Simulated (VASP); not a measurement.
# Cs2HgIrAu2S4 (a cell with a defect) in VASP: single point with PBE

Aim: the single point of Cs2HgIrAu2S4 (a cell with a defect) with PBE.

All numbers are computed with VASP 6.6.1; they aren't measurements. Logs are shortened: lines on timing, memory, paths and dates and some standing lists are left out, and cuts for length are marked.

### 1 The cell of the first run

The cell holds a defect, 10 atoms: a = 6.486 Å, b = 7.671 Å, c = 5.974 Å, α = 90.21°, β = 90.13°, γ = 64.65°.

### 2 Single point, PBE

POSCAR

```
Cs2HgIrAu2S4
1.0
    6.4858470000     -0.0194500000      0.0075740000
    3.2636860000     -6.9423940000      0.0141330000
   -0.0069450000      0.0088870000     -5.9743410000
Ir Hg Au S Cs
1 1 2 4 2
Direct
    0.7476950000      0.0025920000      0.5010940000
    0.2533220000      0.0004960000      0.5008610000
    0.5044070000      0.0074720000      0.9977530000
    0.0034110000      0.9964580000      0.9985820000
    0.6018130000      0.7869910000      0.7109920000
    0.8912410000      0.2144680000      0.7169890000
    0.3903900000      0.2201420000      0.2846100000
    0.1073370000      0.7773100000      0.2827010000
    0.2514690000      0.5018600000      0.7743720000
    0.7568710000      0.4957640000      0.2307410000
```

INCAR.step1

```
  PREC = Accurate
  ENCUT = 520
  EDIFF = 1E-6
  ISMEAR = -1
  SIGMA = 0.1
  LREAL = False
  LASPH = True
  NELM = 100
  ALGO = Normal
  ISIF = 2
  LWAVE = False
  LCHARG = True
  LMAXMIX = 4
  GGA = PE
  NBANDS = 54
```

KPOINTS.step1

```
Automatic mesh
0
Gamma
  3 3 3
```

INCAR.step2

```
  PREC = Accurate
  ENCUT = 520
  EDIFF = 1E-6
  ISMEAR = -5
  SIGMA = 0.1
  LREAL = False
  LASPH = True
  NELM = 100
  ALGO = Normal
  ISIF = 2
  LWAVE = False
  LCHARG = False
  LMAXMIX = 4
  GGA = PE
  LORBIT = 10
  NEDOS = 2001
  ICHARG = 11
```

KPOINTS.step2

```
Automatic mesh
0
Gamma
  5 5 5
```

Potentials or basis: VASP PAW PBE potentials, release 64 (Ir, Hg, Au, S, Cs_sv).

Started as:

```sh
$ cat potpaw_PBE.64/Ir/POTCAR potpaw_PBE.64/Hg/POTCAR potpaw_PBE.64/Au/POTCAR potpaw_PBE.64/S/POTCAR potpaw_PBE.64/Cs_sv/POTCAR > POTCAR
$ cp INCAR.step1 INCAR
$ cp KPOINTS.step1 KPOINTS
$ mpirun -np 1 vasp_std > vasp.out
$ cp INCAR.step2 INCAR
$ cp KPOINTS.step2 KPOINTS
$ mpirun -np 1 vasp_std > vasp.out
```

OUTCAR:

```text
PREC = Accurate
   ENCUT = 520
   EDIFF = 1E-6
   ISMEAR = -5
   LREAL = False
   LASPH = True
   NELM = 100
   ISIF = 2
   GGA = PE
   LORBIT = 10
   ICHARG = 11

 ion  position               nearest neighbor table
   1  0.748  0.003  0.501-   6 2.54   7 2.55   5 2.56   8 2.58   2 3.21   2 3.27   3 3.36   3 3.39
                             4 3.39   4 3.42
   2  0.253  0.000  0.501-   5 2.49   6 2.56   7 2.57   8 2.63   1 3.21   1 3.27   3 3.39   4 3.40
                             4 3.41   3 3.43
   3  0.504  0.007  0.998-   7 2.26   5 2.29   4 3.20   4 3.29   1 3.36   1 3.39   2 3.39   2 3.43

   4  0.003  0.996  0.999-   6 2.26   8 2.28   3 3.20   3 3.29   1 3.39   2 3.40   2 3.41   1 3.42

   5  0.602  0.787  0.711-   3 2.29   2 2.49   1 2.56
   6  0.891  0.214  0.717-   4 2.26   1 2.54   2 2.56
   7  0.390  0.220  0.285-   3 2.26   1 2.55   2 2.57
   8  0.107  0.777  0.283-   4 2.28   1 2.58   2 2.63
   9  0.251  0.502  0.774-
  10  0.757  0.496  0.231-

  LATTYP: Found a triclinic cell.
 ALAT       =     6.4858805860
 B/A-ratio  =     1.8366560528
 C/A-ratio  =     0.9211319215
 COS(alpha) =     0.0001705070
 COS(beta)  =     0.0023346894
 COS(gamma) =     0.8132124507

  Lattice vectors:

 A1 = (   6.4858470000,  -0.0194500000,   0.0075740000)
 A2 = (   9.7080080000,   6.9034940000,   0.0010150000)
 A3 = (   0.0069450000,  -0.0088870000,   5.9743410000)

Analysis of symmetry for initial positions (statically):
=====================================================================
 Subroutine PRICEL returns:
 Original cell was already a primitive cell.

 Routine SETGRP: Setting up the symmetry group for a
 triclinic supercell.

 Subroutine GETGRP returns: Found  1 space group operations
 (whereof  1 operations were pure point group operations)
 out of a pool of  2 trial point group operations.

The static configuration has the point symmetry C_1 .

Analysis of symmetry for dynamics (positions and initial velocities):
=====================================================================
 Subroutine PRICEL returns:
 Original cell was already a primitive cell.

 Routine SETGRP: Setting up the symmetry group for a
 triclinic supercell.

 Subroutine GETGRP returns: Found  1 space group operations
 (whereof  1 operations were pure point group operations)
 out of a pool of  2 trial point group operations.

The dynamic configuration has the point symmetry C_1 .

 Subroutine INISYM returns: Found  1 space group operations
 (whereof  1 operations are pure point group operations),
 and found     1 'primitive' translations

----------------------------------------------------------------------------------------

                                     Primitive cell

  volume of cell :     268.6283

  direct lattice vectors                    reciprocal lattice vectors
     6.485847000 -0.019450000  0.007574000     0.154399620  0.072584597 -0.000071514
     3.263686000 -6.942394000  0.014133000    -0.000432321 -0.144246205 -0.000214068
    -0.006945000  0.008887000 -5.974341000     0.000194718 -0.000249212 -0.167383075

  length of vectors
     6.485880586  7.671289364  5.974351647     0.170609998  0.144247011  0.167383374

  position of ions in fractional coordinates (direct lattice)
     0.747695000  0.002592000  0.501094000
     0.253322000  0.000496000  0.500861000
     0.504407000  0.007472000  0.997753000
     0.003411000  0.996458000  0.998582000
     0.601813000  0.786991000  0.710992000
     0.891241000  0.214468000  0.716989000
     0.390390000  0.220142000  0.284610000
     0.107337000  0.777310000  0.282701000
     0.251469000  0.501860000  0.774372000
     0.756871000  0.495764000  0.230741000

  ion indices of the primitive-cell ions
   primitive index   ion index
                 1           1
                 2           2
                 3           3
                 4           4
                 5           5
                 6           6
                 7           7
                 8           8
                 9           9
                10          10

----------------------------------------------------------------------------------------

 KPOINTS: Automatic mesh

Automatic generation of k-mesh.
 Grid dimensions read from file:
 generate k-points for:    5    5    5

 Generating k-lattice:

  Cartesian coordinates                     Fractional coordinates (reciprocal lattice)
     0.030879924  0.014516919 -0.000014303     0.200000000 -0.000000000  0.000000000
    -0.000086464 -0.028849241 -0.000042814     0.000000000  0.200000000  0.000000000
     0.000038944 -0.000049842 -0.033476615     0.000000000  0.000000000  0.200000000

  Length of vectors
     0.034122000  0.028849402  0.033476675

  Shift w.r.t. Gamma in fractional coordinates (k-lattice)
     0.000000000  0.000000000  0.000000000

 TETIRR: Found    372 inequivalent tetrahedra from      750

 Subroutine IBZKPT returns following result:
 ===========================================

 Found     63 irreducible k-points:

 Following reciprocal coordinates:
            Coordinates               Weight
  0.000000  0.000000  0.000000      1.000000
  0.200000 -0.000000  0.000000      2.000000
  0.400000  0.000000  0.000000      2.000000
 -0.000000  0.200000  0.000000      2.000000
  0.200000  0.200000  0.000000      2.000000
  0.400000  0.200000  0.000000      2.000000
[... 16 lines left out ...]
 -0.200000  0.200000  0.200000      2.000000
 -0.000000  0.400000  0.200000      2.000000
 [... further k-points ...]
   k-points           NKPTS =     63   k-points in BZ     NKDIM =     63   number of bands    NBANDS=     51
   number of dos      NEDOS =   2001   number of ions     NIONS =     10
   total plane-waves  NPLWV = 138240
   dimension x,y,z NGX =    48 NGY =   60 NGZ =   48
   dimension x,y,z NGXF=    96 NGYF=  120 NGZF=   96
   ions per type =               1   1   2   4   2
   NGX,Y,Z   is equivalent  to a cutoff of  12.30, 13.00, 13.36 a.u.
   NGXF,Y,Z  is equivalent  to a cutoff of  24.61, 26.01, 26.71 a.u.
 SYSTEM =  unknown system
   PREC   = accura    normal or accurate (medium, high low for compatibility)
   ISTART =      0    job   : 0-new  1-cont  2-samecut
   ICHARG =     11    charge: 1-file 2-atom 10-const
   ISPIN  =      1    spin polarized calculation?
   LNONCOLLINEAR =      F non collinear calculations
   LSORBIT =      F    spin-orbit coupling
   LASPH  =      T    aspherical Exc in radial PAW
   ENCUT  =  520.0 eV  38.22 Ry    6.18 a.u.  12.06 14.26 11.11*2*pi/ulx,y,z
   NELM   =    100;   NELMIN=  2; NELMDL=  0     # of ELM steps
   EDIFF  = 0.1E-05   stopping-criterion for ELM
   LREAL  =      F    real-space projection
   EDIFFG = 0.1E-04   stopping-criterion for IOM
   NSW    =      0    number of steps for IOM
   IBRION =     -1    ionic relax: 0-MD 1-quasi-New 2-CG
   NFREE  =      0    steps in history (QN), initial steepest desc. (CG)
   ISIF   =      2    stress and relaxation
   ISYM   =      2    0-nonsym 1-usesym 2-fastsym
   POTIM  = 0.5000    time-step for ionic-motion
   TEBEG  =    0.0;   TEEND  =   0.0 temperature during run
   PSTRESS=    0.0 pullay stress
   NELECT =      85.0000    total number of electrons
   NUPDOWN=      -1.0000    fix difference up-down
   EMIN   =  10.00;   EMAX   =-10.00  energy-range for DOS
   EFERMI =   0.00;   METHOD = LEGACY
   ISMEAR =    -5;   SIGMA  =   0.10  broadening in eV -4-tet -1-fermi 0-gaus
   EFERMI_NEDOS =   21; number of points for ismear=-14 and -15
   IALGO  =     38    algorithm
   IMIX   =      4    mixing-type and parameters
     AMIX     =   0.40;   BMIX     =  1.00
     AMIX_MAG =   1.60;   BMIX_MAG =  1.00
  volume/ion in A,a.u.               =      26.86       181.28
  Fermi-wavevector in a.u.,A,eV,Ry     =   1.115571  2.108124 16.932433  1.244499
  Thomas-Fermi vector in A             =   2.252177
   LORBIT       =     10    0 simple, 1 ext, 2 COOP (PROOUT), +10 PAW based schemes
   GGA     = PE    functional components
   LHFCALC =     F    Hartree Fock is set to
   AEXX    =    0.0000 exact exchange contribution
   IVDW    =     0    specifies the selected vdW correction
   LEPSILON=     F    determine dielectric tensor
   LRPA    =     F    only Hartree local field effects (RPA)
 non-spin polarized calculation
 Fermi weights with tetrahedron method with Bloechl corrections
  energy-cutoff  :      520.00
  volume of cell :      268.63
 maximum number of plane-waves:      7256

 number of electron      85.0000000 magnetization

 Free energy of the ion-electron system (eV)
  ---------------------------------------------------
  ext. energy  EPLUGINS =         0.00000000
  ---------------------------------------------------
  free energy    TOTEN  =       -35.87967029 eV

  energy without entropy =      -35.87967029  energy(sigma->0) =      -35.87967029

 E-fermi :   3.9132     XC(G=0):  -9.3830

 val. band max:        3.9217527405   @ k =   0.2000   0.0000   0.4000
 cond. band min:       3.8907021028   @ k =  -0.2000   0.4000   0.0000
 fundamental gap:     -0.0310506376
 Fermi energy:         3.9132256398

 k-point     1 :       0.0000    0.0000    0.0000
  band No.  band energies     occupation
      1     -18.1094      2.00000
      2     -18.0296      2.00000
      3     -10.0602      2.00000
      4      -9.6043      2.00000
      5      -9.2479      2.00000
      6      -9.1169      2.00000
[... 43 lines left out ...]
     50       7.2049      0.00000
     51       7.5958      0.00000
[... 1240 lines left out ...]
     50       7.3182      0.00000
     51       7.7596      0.00000

 [... further k-points ...]
[... 5 lines left out ...]
  --------------------------------------------------------------------------------------
  -------------------------------------------------------------------------------------
  Total        1.1962965      2.4331476      1.6782875      0.4776675     -0.3996707     -0.1489649
  in kB        7.1350609     14.5120015     10.0097956      2.8489481     -2.3837523     -0.8884704
  external PRESSURE =      10.5522860 kB  Pullay stress =       0.0000000 kB

 VOLUME and BASIS-vectors are now :
 -----------------------------------------------------------------------------
  energy-cutoff  :      520.00
  volume of cell :      268.63
      direct lattice vectors                 reciprocal lattice vectors
     6.485847000 -0.019450000  0.007574000     0.154399620  0.072584597 -0.000071514
     3.263686000 -6.942394000  0.014133000    -0.000432321 -0.144246205 -0.000214068
    -0.006945000  0.008887000 -5.974341000     0.000194718 -0.000249212 -0.167383075

 POSITION                                       TOTAL-FORCE (eV/Angst)
 -----------------------------------------------------------------------------------
      4.85441     -0.02808     -2.98801         0.087218     -0.029750     -0.035084
      1.64115     -0.00392     -2.99039        -0.351823     -0.075779      0.239389
      3.28896     -0.05282     -5.95699        -0.074079      0.269856      0.211021
      3.26731     -6.90900     -5.95176        -0.054520      0.104226     -0.195091
      6.46682     -5.46899     -4.23203         1.143680      0.196434      0.671910
      6.47543     -1.49988     -4.27376        -0.915012     -0.118753      1.136757
      3.24851     -1.53338     -1.69429         0.982495     -0.104245     -1.111224
      3.23110     -5.39597     -1.67715        -0.780131     -0.178430     -1.001322
      3.26352     -3.48212     -4.61736        -0.005768     -0.004250      0.182409
      6.52537     -3.45446     -1.36579        -0.032061     -0.059309     -0.098766
 -----------------------------------------------------------------------------------
    total drift:                                0.000241      0.001725     -0.005815

  FREE ENERGIE OF THE ION-ELECTRON SYSTEM (eV)
  ---------------------------------------------------
  free  energy   TOTEN  =       -35.8796702919 eV

  energy  without entropy=      -35.8796702919  energy(sigma->0) =      -35.87967029

 total charge

# of ion       s       p       d       tot
------------------------------------------
    1        0.467   0.345   7.075   7.886
    2        0.676   0.424   9.409  10.509
    3        0.665   0.340   8.742   9.747
    4        0.669   0.342   8.739   9.750
    5        1.338   2.321   0.000   3.659
    6        1.338   2.316   0.000   3.654
    7        1.339   2.314   0.000   3.653
    8        1.340   2.312   0.000   3.652
    9        1.835   4.699   0.039   6.573
   10        1.834   4.699   0.038   6.571
--------------------------------------------------
tot         11.501  20.112  34.043  65.656
```

It took 13 min on 1 thread of Intel Xeon Platinum 8488C (Sapphire Rapids), shared host; peak memory 0.96 GiB.

What came out:

| Item | Value |
| --- | --- |
| Valence electrons inside the program's atomic spheres | Ir 7.89; Hg 10.51; Au 9.75; S 3.66, 3.65 (each value once); Cs 6.57 |

Caveat: spin-orbit coupling is left out, which moves the levels of the heavy elements.
